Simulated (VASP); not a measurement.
# Ga: single point with RPBE

Crystal: Ga.

```
Ga
1.0
    -2.52751    2.33509    1.39673
     2.33509   -2.52751    1.39673
     2.98138    2.98138   -1.74915
Ga
2
Direct
  0.98912 0.01088 0.00000
  0.76088 0.23912 0.50000
```

```json
{"Program": "VASP 6.6.1", "Task": "single point", "Functional": "RPBE", "Potentials or basis": "VASP PAW PBE potentials, release 64 (Ga_d)", "Cutoff": "520 eV", "k mesh": "15 × 15 × 9", "Occupations": "fermi-dirac, width 0.1 eV", "Spin": "no spin polarisation", "Dipole correction": "no", "Further INCAR settings": "ALGO = Normal; EDIFF = 1e-06; NBANDS = 20"}
```

- Pressure: 2.2 GPa
- Band gap on the k mesh: zero (bands 13 and 14 overlap by 7.85 eV)

Forces in eV/Å, atoms in the order of the input:
```
Ga  -0.002  0.002  0.000
Ga   0.002 -0.002  0.000
```

Stress tensor (GPa, compression positive):
```
2.37 0.28 0.00
0.28 2.37 0.00
0.00 0.00 1.97
```

Levels at points of the mesh, in eV from the Fermi level:
| k point | band 10 | band 11 | band 12 | band 13 | band 14 | band 15 | band 16 | band 17 |
| --- | --- | --- | --- | --- | --- | --- | --- | --- |
| (0.00, 0.00, 0.00) | -14.61 | -10.82 | -1.72 | -1.44 | 1.27 | 4.96 | 9.75 | 10.40 |

It took 2.6 min on 1 thread of Intel(R) Xeon(R) 6975P-C (Granite Rapids) (shared host), peak memory 0.44 GiB.

Caveat: the PAW data sets were made with another functional, which shifts forces and pressure a little.
